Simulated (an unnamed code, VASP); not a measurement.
Li2O in VASP and in the unnamed code

```xyz
3
Lattice="3.1041 0.0000 0.0000 -1.5521 2.6883 0.0000 0.0000 0.0000 4.3153" Properties=species:S:1:pos:R:3 pbc="T T T"
Li    0.0000    1.7922    0.6739
Li    1.5521    0.8961    3.6414
O     0.0000    0.0000    0.0000
```

Change from the starting cell: species swapped into the TaS2 type (P-3m1, No. 164).

Alike in both runs: functional PBE; k mesh 6 × 6 × 3; occupations gaussian, width 0.15 eV; no spin polarisation.

The unnamed code relaxed the structure, and its values are those at the end. VASP's run is a single point on that final structure, the one shown.

|  | VASP | unnamed code |
| --- | --- | --- |
| version | VASP 6.6.1 | unnamed code |
| potentials or method | VASP PAW PBE potentials, release 64 (Li_sv, O), cutoff 750 eV | scalar-relativistic, plane waves, PAW |
| valence electrons in the cell | 12 | 12 |

VASP gave:

- gap on the k mesh at the Fermi level (eV): 1.71
- least direct gap on the mesh (eV): 1.72
- pressure (GPa): 0.0
- rms of the force components (eV/Å): 0.006

Question: Which values does the unnamed code return?

Answer: gap on the k mesh at the Fermi level (eV): 1.70; least direct gap on the mesh (eV): 1.71; pressure (GPa): 0.0; rms of the force components (eV/Å): 0.007.

With one functional, cell and mesh, what is left measures potentials, basis and numerics.

The k mesh is coarse, so the values compare programs but aren't converged.

Run times:

- unnamed code: 4.5 s of wall time on 1 thread of an Arm Neoverse V2, started by `dft run input.yaml --threads 1 --pin off --max-ram 2560MiB --backend cpu --events-out ev --progress --plain --runs-dir out`.

Each time is that of a single run on a shared host, so it is rough. The unnamed code's time covers its whole relaxation, of 9 steps. The unnamed code was a development build. These times show the scale of the cost.
